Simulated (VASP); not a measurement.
A run of VASP 6.6.1 is set up as follows.

File INCAR:

```
SYSTEM = LaOs3
ALGO = Fast
EDIFF = 1E-6
ENCUT = 520
GGA = PE
ISIF = 2
ISMEAR = 0
LASPH = .True.
LCHARG = .False.
LREAL = .False.
LWAVE = .False.
NBANDS = 26
NELM = 100
PREC = Accurate
SIGMA = 0.05
```

File KPOINTS:

```
k-points
0
Gamma
  8 8 8
  0 0 0
```

The input POSCAR:

```
LaOs3
1.0
    4.1470735563      0.0000000000      0.0000000000
    0.0000000000      4.1470735563      0.0000000000
    0.0000000000      0.0000000000      4.1470735563
La Os
1 3
Direct
    0.0000000000      0.0000000000      0.0000000000
    0.0000000000      0.5000000000      0.5000000000
    0.5000000000      0.5000000000      0.0000000000
    0.5000000000      0.0000000000      0.5120566948
```

Potentials or basis: VASP PAW PBE potentials, release 64 (La, Os).

The run is started by

```bash
$ cat potpaw_PBE.64/La/POTCAR potpaw_PBE.64/Os/POTCAR > POTCAR
$ mpirun -np 1 vasp_std > vasp.out
```

What does it give for the band gap on the k mesh?

Zero (an odd number of electrons rules out a gap without spin polarisation).

What does it give for the pressure?

0.1 GPa.

What does it give for the largest force?

0.315 eV/Å.

Forces in eV/Å, atoms in the order of the input:
```
La   0.000  0.000  0.315
Os   0.000  0.000 -0.107
Os   0.000  0.000  0.012
Os   0.000  0.000 -0.220
```

Caveat: the cell differs from its parent crystal (atom 4 (Os) moved 0.05 Å along z); spin-orbit coupling is left out, which moves the levels of the heavy elements.

Run time: a run of the PBE single point behind this (4 atoms in its input) needed 5.6 min (wall time) on one MPI rank of Intel Xeon 6975P-C (Granite Rapids). The host was shared with other jobs, which can slow a run.
